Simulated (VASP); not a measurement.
Input of a VASP 6.6.1 run:

INCAR

```
SYSTEM = Os
  PREC = Accurate
  ENCUT = 520
  EDIFF = 1E-7
  ISMEAR = 0
  SIGMA = 0.15
  LREAL = .FALSE.
  LASPH = .TRUE.
  NELM = 80
  ALGO = Normal
  ISIF = 2
  LWAVE = .FALSE.
  LCHARG = .TRUE.
  GGA = PS
  LELF = .TRUE.
  LVHAR = .TRUE.
  NBANDS = 10
```

The input KPOINTS:

```
Automatic mesh
0
G
  20 20 20
  0 0 0
```

File POSCAR:

```
Os
1.0
    0.0000000000      1.9450000000      2.0033500000
    1.9450000000      0.0000000000      2.0033500000
    1.9450000000      1.9450000000      0.0000000000
Os
1
Direct
    0.0000000000      0.0000000000      0.0000000000
```

Potentials or basis: VASP PAW PBE potentials, release 64 (Os).

Run with:

```bash
$ cat potpaw_PBE.64/Os/POTCAR > POTCAR
$ mpirun -np 1 vasp_std > vasp.out
```

**Question.** Estimate the band gap on the k mesh.

**Answer.** Zero (bands 4 and 5 overlap by 3.72 eV).

**Question.** Estimate the pressure.

**Answer.** -29.0 GPa.

Stress tensor (GPa, compression positive):
```
-26.35   0.00   0.00
  0.00 -26.35   0.00
  0.00   0.00 -34.40
```

Caveat: the cell differs from its parent crystal (strain +0.000 along x and y, +0.030 along z); the stress differs along the axes, from -34 to -26 GPa; the PAW data sets were made with another functional, which shifts forces and pressure a little; spin-orbit coupling is left out, which moves the levels of the heavy elements.

The PBEsol single point behind this took 66 s of wall time on one MPI rank of Intel Xeon 8481C. The host was shared, so the time is rough.
